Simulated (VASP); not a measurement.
# CdCo2 (P6/mmm) in VASP: single point with PBE

Aim: the single point of CdCo2 with PBE.

All numbers are computed with VASP 6.6.1; they aren't measurements. Logs are shortened: lines on timing, memory, paths and dates and some standing lists are left out, and cuts for length are marked.

## 1. The cell of the first run

Symmetry: P6/mmm, No. 191, hexagonal system. Conventional cell: a = 4.185 Å, b = 4.185 Å, c = 2.775 Å, α = 90.00°, β = 90.00°, γ = 120.00°. Cd (site symmetry 6/mmm) has 2 Cd at 2.78 Å and 12 Co at 2.79 Å within 3.7 Å. Within 3.2 Å of Co (site symmetry -6m2) lie 5 Co at 2.42 to 2.78 Å and 6 Cd at 2.79 Å.

## 2. Single point, PBE, collinear spin, ferromagnetic start

Contents of INCAR:

```
SYSTEM = CdCo2
ALGO = Fast
EDIFF = 1E-6
ENCUT = 520
GGA = PE
ISIF = 2
ISMEAR = 0
ISPIN = 2
LASPH = .True.
LCHARG = .False.
LMAXMIX = 4
LORBIT = 11
LREAL = .False.
LWAVE = .False.
MAGMOM = 0 1.99 1.99
NBANDS = 26
NELM = 150
PREC = Accurate
SIGMA = 0.1
```

Contents of KPOINTS:

```
k-points
0
Gamma
  12 12 16
  0 0 0
```

Contents of POSCAR:

```
CdCo2
1.0
    4.1848818806      0.0000000000      0.0000000000
   -2.0924409403      3.6242140205      0.0000000000
    0.0000000000      0.0000000000      2.7754479618
Cd Co
1 2
Direct
    0.0000000000      0.0000000000      0.0000000000
    0.3333333333      0.6666666667      0.5000000000
    0.6666666667      0.3333333333      0.5000000000
```

Potentials or basis: VASP PAW PBE potentials, release 64 (Cd, Co).

The run is started by

```sh
cat potpaw_PBE.64/Cd/POTCAR potpaw_PBE.64/Co/POTCAR > POTCAR
mpirun -np 1 vasp_std > vasp.out
```

OUTCAR:

```text
SYSTEM = CdCo2
   EDIFF = 1E-6
   ENCUT = 520
   GGA = PE
   ISIF = 2
   ISMEAR = 0
   ISPIN = 2
   LASPH = .True.
   LORBIT = 11
   LREAL = .False.
   NELM = 150
   PREC = Accurate

 ion  position               nearest neighbor table
   1  0.000  0.000  0.000-   2 2.79   3 2.79   2 2.79   3 2.79   3 2.79   3 2.79   2 2.79   2 2.79
                             3 2.79   3 2.79   2 2.79   2 2.79
   2  0.333  0.667  0.500-   3 2.42   3 2.42   3 2.42   1 2.79   1 2.79   1 2.79   1 2.79   1 2.79
                             1 2.79
   3  0.667  0.333  0.500-   2 2.42   2 2.42   2 2.42   1 2.79   1 2.79   1 2.79   1 2.79   1 2.79
                             1 2.79

  LATTYP: Found a hexagonal cell.
 ALAT       =     4.1848818806
 C/A-ratio  =     0.6632081958

  Lattice vectors:

 A1 = (   4.1848818806,   0.0000000000,   0.0000000000)
 A2 = (  -2.0924409403,   3.6242140205,   0.0000000000)
 A3 = (   0.0000000000,   0.0000000000,   2.7754479618)

Analysis of symmetry for initial positions (statically):
=====================================================================
 Subroutine PRICEL returns:
 Original cell was already a primitive cell.

 Routine SETGRP: Setting up the symmetry group for a
 hexagonal supercell.

 Subroutine GETGRP returns: Found 24 space group operations
 (whereof 24 operations were pure point group operations)
 out of a pool of 24 trial point group operations.

The static configuration has the point symmetry D_6h.

Analysis of symmetry for dynamics (positions and initial velocities):
=====================================================================
 Subroutine PRICEL returns:
 Original cell was already a primitive cell.

 Routine SETGRP: Setting up the symmetry group for a
 hexagonal supercell.

 Subroutine GETGRP returns: Found 24 space group operations
 (whereof 24 operations were pure point group operations)
 out of a pool of 24 trial point group operations.

The dynamic configuration has the point symmetry D_6h.

Analysis of structural, dynamic, and magnetic symmetry:
=====================================================================
 Subroutine PRICEL returns:
 Original cell was already a primitive cell.

 Routine SETGRP: Setting up the symmetry group for a
 hexagonal supercell.

 Subroutine GETGRP returns: Found 24 space group operations
 (whereof 24 operations were pure point group operations)
 out of a pool of 24 trial point group operations.

The overall configuration has the point symmetry D_6h.

 Subroutine INISYM returns: Found 24 space group operations
 (whereof 24 operations are pure point group operations),
 and found     1 'primitive' translations

----------------------------------------------------------------------------------------

[... 124 lines left out ...]
   LRPA    =     F    only Hartree local field effects (RPA)
 spin polarized calculation
 RMM-DIIS sequential band-by-band and
 Gauss-broadening in eV      SIGMA  =   0.10
  energy-cutoff  :      520.00
  volume of cell :       42.09
 maximum number of plane-waves:      1163
 NGX is ok and might be reduce to    32

 number of electron      29.9999999 magnetization       3.1169048

 Free energy of the ion-electron system (eV)
  ---------------------------------------------------
  ext. energy  EPLUGINS =         0.00000000
  ---------------------------------------------------
  free energy    TOTEN  =       -13.79117993 eV

  energy without entropy =      -13.76948887  energy(sigma->0) =      -13.78033440

 E-fermi :   6.7974     XC(G=0): -12.4693

 val. band max:        6.7973535147   @ k =   0.0833   0.0000   0.3125
 cond. band min:       6.7974495831   @ k =   0.0833   0.0833   0.5000
 fundamental gap:      0.0000960684
 Fermi energy:         6.7973537095

 spin component 1

 k-point     1 :       0.0000    0.0000    0.0000
  band No.  band energies     occupation
      1      -2.9708      1.00000
      2      -2.1913      1.00000
      3      -2.0006      1.00000
      4      -2.0006      1.00000
      5      -1.4228      1.00000
      6      -1.4228      1.00000
[... 685 lines left out ...]
     25      23.7676      0.00000
     26      24.4180      0.00000

 [... further k-points ...]

 spin component 2

 k-point     1 :       0.0000    0.0000    0.0000
  band No.  band energies     occupation
      1      -2.9910      1.00000
      2      -2.1848      1.00000
      3      -2.0234      1.00000
      4      -2.0234      1.00000
      5      -1.4251      1.00000
      6      -1.4251      1.00000
[... 685 lines left out ...]
     25      23.7847      0.00000
     26      24.6652      0.00000

 [... further k-points ...]

------------------------ aborting loop because EDIFF is reached ----------------------------------------

  FORCE on cell =-STRESS in cart. coord.  units (eV):
  Direction    XX          YY          ZZ          XY          YZ          ZX
  --------------------------------------------------------------------------------------
  -------------------------------------------------------------------------------------
  Total        0.0846584      0.0846584      0.1433881      0.0000000     -0.0000000      0.0000000
  in kB        3.2221852      3.2221852      5.4574991      0.0000000     -0.0000000      0.0000000
  external PRESSURE =       3.9672899 kB  Pullay stress =       0.0000000 kB

 VOLUME and BASIS-vectors are now :
 -----------------------------------------------------------------------------
  energy-cutoff  :      520.00
  volume of cell :       42.09
      direct lattice vectors                 reciprocal lattice vectors
     4.184881881  0.000000000  0.000000000     0.238955370  0.137960947  0.000000000
    -2.092440940  3.624214021  0.000000000     0.000000000  0.275921895  0.000000000
     0.000000000  0.000000000  2.775447962     0.000000000  0.000000000  0.360302198

 POSITION                                       TOTAL-FORCE (eV/Angst)
 -----------------------------------------------------------------------------------
      0.00000      0.00000      0.00000        -0.000000      0.000000      0.000000
     -0.00000      2.41614      1.38772         0.000000      0.000000      0.000000
      2.09244      1.20807      1.38772        -0.000000     -0.000000      0.000000
 -----------------------------------------------------------------------------------
    total drift:                                0.000000      0.000000      0.000000

  FREE ENERGIE OF THE ION-ELECTRON SYSTEM (eV)
  ---------------------------------------------------
  free  energy   TOTEN  =       -13.7911799299 eV

  energy  without entropy=      -13.7694888732  energy(sigma->0) =      -13.78033440

 total charge

# of ion       s       p       d       tot
------------------------------------------
    1        0.521   0.467   9.474  10.462
    2        0.423   0.379   7.280   8.082
    3        0.423   0.379   7.280   8.082
--------------------------------------------------
tot          1.367   1.225  24.034  26.626

 magnetization (x)

# of ion       s       p       d       tot
------------------------------------------
    1       -0.012  -0.035   0.004  -0.043
    2        0.001  -0.015   1.626   1.611
    3        0.001  -0.015   1.626   1.611
--------------------------------------------------
tot         -0.011  -0.065   3.255   3.180
```

stdout:

```text
POSCAR found type information on POSCAR CdCo
 POSCAR found :  2 types and       3 ions
 scaLAPACK will be used
 LDA part: xc-table for (Slater+PW92), standard interpolation
 POSCAR, INCAR and KPOINTS ok, starting setup
 FFT: planning ... GRIDC
 FFT: planning ... GRID_SOFT
 FFT: planning ... GRID
 WAVECAR not read
 entering main loop
WARNING in EDDRMM: call to ZHEGV failed, returncode =   6  3     26
WARNING in EDDRMM: call to ZHEGV failed, returncode =   8  4     26
```

Run time: 7.7 min. Hardware: 1 thread of Intel Xeon 8481C, shared host; peak memory 0.39 GiB.

Results:

```yaml
Free_energy: -13.7912 eV
Pressure: 0.4 GPa
Net_moment: 3.12 μB per cell
Site_moments: Cd -0.04; Co +1.61 μB
Valence_electrons_inside_the_program's_atomic_spheres: Cd 10.46; Co 8.08
```
